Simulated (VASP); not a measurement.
# Zn: single point with PBE

The system is Zn.

```
Zn
1.0
     5.58682    0.00000    0.00000
     0.00000    5.58682    0.00000
    -2.79341   -2.79341    3.99320
Zn
1
Direct
  0.00000 0.00000 0.00000
```

```
Program                : VASP 6.6.1
Task                   : single point
Functional             : PBE
Potentials or basis    : VASP PAW PBE potentials, release 64 (Zn)
Cutoff                 : 400 eV
k mesh                 : 6 × 6 × 6
Occupations            : gaussian, width 0.1 eV
Spin                   : no spin polarisation
Dipole correction      : no
Further INCAR settings : ALGO = Normal; EDIFF = 1e-06; NBANDS = 12
```

The pressure is -0.2 GPa and the band gap on the k mesh is 3.64 eV (least direct gap 3.79 eV).

Levels at points of the mesh, in eV from the valence-band top:
```csv
k point,band 2,band 3,band 4,band 5,band 6,band 7,band 8,band 9,band 10,band 11
"(0.00, 0.00, 0.00)",-4.32,-4.32,-4.31,-4.31,-0.59,6.08,6.08,6.08,6.63,9.67
"(0.50, 0.00, 0.00)",-4.32,-4.32,-4.31,-4.31,-0.15,3.64,5.79,5.82,7.46,9.30
"(0.50, 0.50, 0.00)",-4.32,-4.31,-4.31,-4.31,0.00,3.90,5.17,5.20,6.94,7.72
"(0.00, 0.00, 0.50)",-4.32,-4.31,-4.31,-4.31,-0.02,3.88,5.22,5.22,6.95,7.76
```

Run time: 16 s on 1 thread of AMD EPYC 7R43 64-Core Processor (Zen 3), with other jobs on the host, peak memory 0.17 GiB.
